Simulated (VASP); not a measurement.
# Al4B3P (P-3m1) in VASP: further runs, part 2 of 2

VASP 6.6.1.

### 3 Single point, PBE

INCAR reads:

```
PREC = Accurate ; ENCUT = 520
EDIFF = 1E-6 ; ISMEAR = 0
SIGMA = 0.2 ; LREAL = False
LASPH = True ; NELM = 100
ALGO = Normal ; ISIF = 2
LWAVE = False ; LCHARG = False
GGA = PE ; NBANDS = 23
```

KPOINTS reads:

```
Automatic mesh
0
Gamma
  6 6 2
```

POSCAR reads:

```
Al4B3P
1.0
    3.5093362926      0.0000000000      0.0000000000
   -1.7546681463      3.0391743798      0.0000000000
    0.0000000000      0.0000000000      9.6093083017
Al B P
4 3 1
Direct
    0.6666666667      0.3333333333      0.3355040547
    0.6666666667      0.3333333333      0.8739910996
    0.3333333333      0.6666666667      0.6644959453
    0.3333333333      0.6666666667      0.1260089004
    0.0000000000      0.0000000000      0.0000000000
    1.0000000000      0.0000000000      0.8193701265
    0.0000000000      1.0000000000      0.1806298735
    1.0000000000      0.0000000000      0.5000000000
```

Potentials or basis: VASP PAW PBE potentials, release 64 (Al, B, P).

On the command line:

```
$ cat potpaw_PBE.64/Al/POTCAR potpaw_PBE.64/B/POTCAR potpaw_PBE.64/P/POTCAR > POTCAR
$ mpirun -np 1 vasp_std > vasp.out
```

It took 66 s on 1 thread of Intel Xeon 8259CL, shared host; peak memory 0.23 GiB.

Results (log left out):

```
Free energy            : -39.4294 eV
Pressure               : 0.0 GPa
Largest force          : 0.073 eV/Å
Band gap on the k mesh : zero (bands 13 and 14 overlap by 2.45 eV)
```

Forces on the atoms (eV/Å):
```
Al   0.000  0.000 -0.010
Al   0.000  0.000 -0.059
Al   0.000  0.000  0.010
Al   0.000  0.000  0.059
B    0.000  0.000  0.000
B    0.000  0.000  0.073
B    0.000  0.000 -0.073
P    0.000  0.000  0.000
```

Stress tensor (GPa, compression positive):
```
 0.09  0.00  0.00
 0.00  0.09  0.00
 0.00  0.00 -0.23
```

Levels at points of the mesh, in eV from the Fermi level:
| k point | band 10 | band 11 | band 12 | band 13 | band 14 | band 15 | band 16 | band 17 |
| --- | --- | --- | --- | --- | --- | --- | --- | --- |
| (0.00, 0.00, 0.00) | -0.35 | 0.17 | 0.17 | 0.85 | 2.86 | 3.31 | 3.31 | 3.61 |
| (0.50, 0.00, 0.00) | -2.88 | -2.01 | -1.56 | -1.12 | -0.49 | 0.31 | 1.78 | 1.83 |
| (0.00, 0.00, 0.50) | -0.58 | 0.52 | 0.52 | 1.50 | 3.23 | 3.23 | 3.30 | 3.56 |
| (0.50, 0.00, 0.50) | -3.10 | -2.35 | -1.44 | -1.00 | 0.24 | 0.37 | 1.21 | 1.70 |

### 4 Single point, PBE

INCAR reads:

```
PREC     = Accurate       # precision mode
ENCUT    = 520            # plane-wave cutoff, eV
EDIFF    = 1E-6           # SCF threshold, eV
ISMEAR   = 0              # smearing method
SIGMA    = 0.2            # smearing width, eV
LREAL    = Auto         
LASPH    = True           # aspherical terms in the spheres
NELM     = 80             # most SCF steps
ALGO     = Normal         # electronic algorithm
ISIF     = 2              # what is computed and relaxed
LWAVE    = False          # write WAVECAR
LCHARG   = False          # write CHGCAR
GGA      = PE             # functional
NBANDS   = 40             # bands
```

KPOINTS reads:

```
Automatic mesh
0
Gamma
  6 6 1
```

POSCAR reads:

```
Al4B3P
1.0
    3.0238332881      0.0000000000      0.0000000000
   -1.5119166440      2.6187164443      0.0000000000
    0.0000000000      0.0000000000     24.1959572933
Al B P
8 6 2
Direct
    0.6666666667      0.3333333333      0.3597742322
    0.0000000000      0.0000000000      0.7931038386
    0.0000000000      0.0000000000      0.2068961614
    0.0000000000      0.0000000000      0.9307600453
    0.0000000000      0.0000000000      0.0692399547
    0.3333333333      0.6666666667      0.6402257678
    0.3333333333      0.6666666667      0.4528761712
    0.6666666667      0.3333333333      0.5471238288
    0.6666666667      0.3333333333      0.8633871948
    0.3333333333      0.6666666667      0.8614521773
    0.3333333333      0.6666666667      0.1366128052
    0.6666666667      0.3333333333      0.1385478227
    0.3333333333      0.6666666667     -0.0004826083
    0.6666666667      0.3333333333      0.0004826083
    0.3333333333      0.6666666667      0.2807081306
    0.6666666667      0.3333333333      0.7192918694
```

On the command line:

```
$ cat potpaw_PBE.64/Al/POTCAR potpaw_PBE.64/B/POTCAR potpaw_PBE.64/P/POTCAR > POTCAR
$ mpirun -np 1 vasp_std > vasp.out
```

It took 3.1 min on 1 thread of Intel Xeon 8259CL, shared host; peak memory 0.33 GiB.

Results (log left out):

| Item | Value |
| --- | --- |
| Free energy | -80.5133 eV |
| Pressure | -0.2 GPa |
| Largest force | 0.045 eV/Å |
| Band gap on the k mesh | zero (bands 26 and 27 overlap by 4.01 eV) |

Forces in eV/Å, atoms in the order of the input:
```
Al   0.000  0.000 -0.027
Al   0.000  0.000  0.007
Al   0.000  0.000 -0.007
Al   0.000  0.000  0.009
Al   0.000  0.000 -0.009
Al   0.000  0.000  0.027
Al   0.000  0.000  0.018
Al   0.000  0.000 -0.018
B    0.000  0.000  0.019
B    0.000  0.000  0.015
B    0.000  0.000 -0.019
B    0.000  0.000 -0.015
B    0.000  0.000 -0.045
B    0.000  0.000  0.045
P    0.000  0.000 -0.013
P    0.000  0.000  0.013
```

Stress tensor (GPa, compression positive):
```
-0.58  0.00  0.00
 0.00 -0.58  0.00
 0.00  0.00  0.61
```

Levels at points of the mesh, in eV from the Fermi level:
| k point | band 23 | band 24 | band 25 | band 26 | band 27 | band 28 |
| --- | --- | --- | --- | --- | --- | --- |
| (0.00, 0.00, 0.00) | 1.88 | 2.62 | 2.62 | 2.62 | 2.62 | 3.71 |
| (0.50, 0.00, 0.00) | -2.86 | -1.96 | -1.69 | -1.29 | -0.44 | -0.03 |

Caveat: the k points lie up to 0.40 Å⁻¹ apart, too coarse for converged energies and pressures of a metal.

### 5 Single point, PBE

INCAR reads:

```
SYSTEM = Al4B3P
  ALGO = Normal
  EDIFF = 1E-6
  ENCUT = 520
  GGA = PE
  ISIF = 2
  ISMEAR = 0
  LASPH = .True.
  LCHARG = .False.
  LREAL = .False.
  LWAVE = .False.
  NBANDS = 23
  NELM = 80
  PREC = Accurate
  SIGMA = 0.1
```

KPOINTS reads:

```
k-points
0
Gamma
  12 12 4
  0 0 0
```

POSCAR reads:

```
Al4B3P
1.0
    3.5093362926      0.0000000000      0.0000000000
   -1.7546681463      3.0391743798      0.0000000000
    0.0000000000      0.0000000000      9.6093083017
Al B P
4 3 1
Direct
    0.6666666667      0.3333333333      0.3355040547
    0.6666666667      0.3333333333      0.8739910996
    0.3333333333      0.6666666667      0.6644959453
    0.3333333333      0.6666666667      0.1260089004
    0.0000000000      0.0000000000      0.0000000000
    0.0000000000      0.0000000000      0.8193701265
    0.0000000000      0.0000000000      0.1806298735
    0.0000000000      0.0000000000      0.5000000000
```

On the command line:

```
$ cat potpaw_PBE.64/Al/POTCAR potpaw_PBE.64/B/POTCAR potpaw_PBE.64/P/POTCAR > POTCAR
$ mpirun -np 1 vasp_std > vasp.out
```

Run time: 4.5 min. Hardware: 1 thread of Intel Xeon 8259CL, shared host; peak memory 0.31 GiB.

It converged, with:

```
Free energy            : -39.4753 eV
Pressure               : 0.0 GPa
Largest force          : 0.004 eV/Å
Band gap on the k mesh : zero (bands 13 and 14 overlap by 3.18 eV)
```

Forces on the atoms (eV/Å):
```
Al   0.000  0.000  0.001
Al   0.000  0.000 -0.004
Al   0.000  0.000 -0.001
Al   0.000  0.000  0.004
B    0.000  0.000  0.000
B    0.000  0.000 -0.004
B    0.000  0.000  0.004
P    0.000  0.000  0.000
```

Levels at points of the mesh, in eV from the Fermi level:
```csv
k point,band 11,band 12,band 13,band 14,band 15,band 16
"(0.00, 0.00, 0.00)",0.27,0.27,0.94,2.95,3.40,3.40
"(0.50, 0.00, 0.00)",-1.92,-1.46,-1.04,-0.40,0.41,1.86
"(0.00, 0.00, 0.50)",0.62,0.62,1.59,3.32,3.32,3.39
"(0.50, 0.00, 0.50)",-2.26,-1.35,-0.91,0.33,0.45,1.30
```

### 6 Single point, PBE

INCAR reads:

```
PREC = Accurate
ENCUT = 520
EDIFF = 1E-6
ISMEAR = 0
SIGMA = 0.1
LREAL = Auto
LASPH = True
NELM = 60
ALGO = Normal
ISIF = 2
LWAVE = False
LCHARG = False
GGA = PE
NBANDS = 40
```

KPOINTS reads:

```
regular mesh
0
Gamma
  12 12 2
```

POSCAR reads:

```
Al4B3P
1.0
    3.0391865544      0.0000000000      0.0000000000
   -1.5195932772      2.6320127630      0.0000000000
    0.0000000000      0.0000000000     23.8228676066
Al B P
8 6 2
Direct
    0.6666666667      0.3333333333      0.3603159024
    0.0000000000      0.0000000000      0.7923932010
    0.0000000000      0.0000000000      0.2076067990
    0.0000000000      0.0000000000      0.9306436033
    0.0000000000      0.0000000000      0.0693563967
    0.3333333333      0.6666666667      0.6396840976
    0.3333333333      0.6666666667      0.4535831837
    0.6666666667      0.3333333333      0.5464168163
    0.6666666667      0.3333333333      0.8630288875
    0.3333333333      0.6666666667      0.8604447805
    0.3333333333      0.6666666667      0.1369711125
    0.6666666667      0.3333333333      0.1395552195
    0.3333333333      0.6666666667      0.9993403156
    0.6666666667      0.3333333333      0.0006596844
    0.3333333333      0.6666666667      0.2818004439
    0.6666666667      0.3333333333      0.7181995561
```

Potentials or basis: VASP PAW PBE potentials, release 64 (Al, B, P).

On the command line:

```
$ cat potpaw_PBE.64/Al/POTCAR potpaw_PBE.64/B/POTCAR potpaw_PBE.64/P/POTCAR > POTCAR
$ mpirun -np 1 vasp_std > vasp.out
```

It took 14 min on 1 thread of Intel Xeon 8259CL, shared host; peak memory 0.41 GiB.

Results (log left out):

```
Free energy            : -80.5054 eV
Pressure               : -0.1 GPa
Largest force          : 0.006 eV/Å
Band gap on the k mesh : zero (bands 26 and 27 overlap by 4.22 eV)
```

Forces in eV/Å, atoms in the order of the input:
```
Al   0.000  0.000  0.001
Al   0.000  0.000  0.006
Al   0.000  0.000 -0.006
Al   0.000  0.000 -0.001
Al   0.000  0.000  0.001
Al   0.000  0.000 -0.001
Al   0.000  0.000  0.005
Al   0.000  0.000 -0.005
B    0.000  0.000 -0.004
B    0.000  0.000  0.001
B    0.000  0.000  0.004
B    0.000  0.000 -0.001
B    0.000  0.000  0.006
B    0.000  0.000 -0.006
P    0.000  0.000  0.002
P    0.000  0.000 -0.002
```

Levels at points of the mesh, in eV from the Fermi level:
```
           k point  band 22  band 23  band 24  band 25  band 26  band 27  band 28  band 29  band 30  band 31
(0.00, 0.00, 0.00)     2.13     2.28     2.43     2.43     2.43     2.43     3.51     3.51     3.87     3.87
(0.50, 0.00, 0.00)    -2.91    -2.83    -1.89    -1.63    -1.21    -0.36    -0.18    -0.18     0.48     0.92
(0.00, 0.00, 0.50)     0.73     2.43     2.43     2.43     2.43     3.51     3.51     3.87     3.87     3.90
(0.50, 0.00, 0.50)    -2.83    -2.74    -2.06    -1.66    -0.86    -0.56    -0.18    -0.18     0.17     1.43
```

### 7 Summary

```tsv
cell	k mesh	smearing	gap on the mesh (eV)	pressure (GPa)	largest force (eV/Å)
a = 3.509, b = 3.509, c = 9.629 Å, angles 90.0, 90.0, 120.0°, 8 atoms, atomic positions A	5 × 5 × 2	gaussian 0.2 eV	none	-0.2	0.04
a = 3.509, b = 3.509, c = 9.609 Å, angles 90.0, 90.0, 120.0°, 8 atoms, atomic positions B	6 × 6 × 2	gaussian 0.2 eV	none	0.0	0.07
a = 3.024, b = 3.024, c = 24.196 Å, angles 90.0, 90.0, 120.0°, 16 atoms, atomic positions C	6 × 6 × 1	gaussian 0.2 eV	none	-0.2	0.05
a = 3.509, b = 3.509, c = 9.609 Å, angles 90.0, 90.0, 120.0°, 8 atoms, atomic positions B	12 × 12 × 4	gaussian 0.1 eV	none	0.0	-
a = 3.039, b = 3.039, c = 23.823 Å, angles 90.0, 90.0, 120.0°, 16 atoms, atomic positions D	12 × 12 × 2	gaussian 0.1 eV	none	-0.1	0.01
```

Alike in all rows: task single point; level PBE; potentials or basis VASP PAW PBE potentials, release 64 (Al, B, P); no spin polarisation; cutoff (eV) 520.

Caveats: some runs use coarse meshes.

Total energies depend on the potentials used, so only differences within one code and one set of settings carry meaning.
